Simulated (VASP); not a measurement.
Write the native input for VASP 6.6.1 that does the following.

| Quantity | Value |
| --- | --- |
| Task | single point |
| Functional | PBEsol |
| Potentials or basis | VASP PAW PBE potentials, release 64 (Ag) |
| Cutoff | 520 eV |
| k mesh | 20 × 20 × 20 |
| Occupations | gaussian, width 0.15 eV |
| Spin | no spin polarisation |
| Dipole correction | no |
| Further INCAR settings | ALGO = Normal; EDIFF = 1e-06; NBANDS = 12 |

The structure of Ag lies in POSCAR:

```
Ag
1.0
   -1.6556540000      1.6556540000      1.6970453500
    1.6556540000     -1.6556540000      1.6970453500
    1.6556540000      1.6556540000     -1.6970453500
Ag
1
Direct
    0.0000000000      0.0000000000      0.0000000000
```

This cell differs from its parent crystal: strain +0.000 along x and y, +0.025 along z.

These files were run (other wordings do the same):

INCAR

```
SYSTEM = Ag
PREC     = Accurate       ! precision mode
ENCUT    = 520            ! plane-wave cutoff, eV
EDIFF    = 1E-6           ! SCF threshold, eV
ISMEAR   = 0              ! smearing method
SIGMA    = 0.15           ! smearing width, eV
LREAL    = .FALSE.        ! projectors in reciprocal space
LASPH    = .TRUE.         ! aspherical terms in the spheres
NELM     = 100            ! most SCF steps
ALGO     = Normal         ! electronic algorithm
ISIF     = 2              ! what is computed and relaxed
LWAVE    = .FALSE.        ! write WAVECAR
LCHARG   = .FALSE.        ! write CHGCAR
GGA      = PS             ! functional
NBANDS   = 12             ! bands
```

KPOINTS

```
Automatic mesh
0
G
  20 20 20
  0 0 0
```

Potentials or basis: VASP PAW PBE potentials, release 64 (Ag).

Launch:

```bash
$ cat potpaw_PBE.64/Ag/POTCAR > POTCAR
$ mpirun -np 1 vasp_std > vasp.out
```

It gave:

| Quantity | Value |
| --- | --- |
| Pressure | -8.9 GPa |
| Band gap on the k mesh | zero (an odd number of electrons rules out a gap without spin polarisation) |

Caveat: the cell differs from its parent crystal (strain +0.000 along x and y, +0.025 along z); the cell stands under tension; the PAW data sets were made with another functional, which shifts forces and pressure a little.

It took 50 s on 1 thread of Intel(R) Xeon(R) 6975P-C (Granite Rapids) (shared host), peak memory 0.25 GiB.
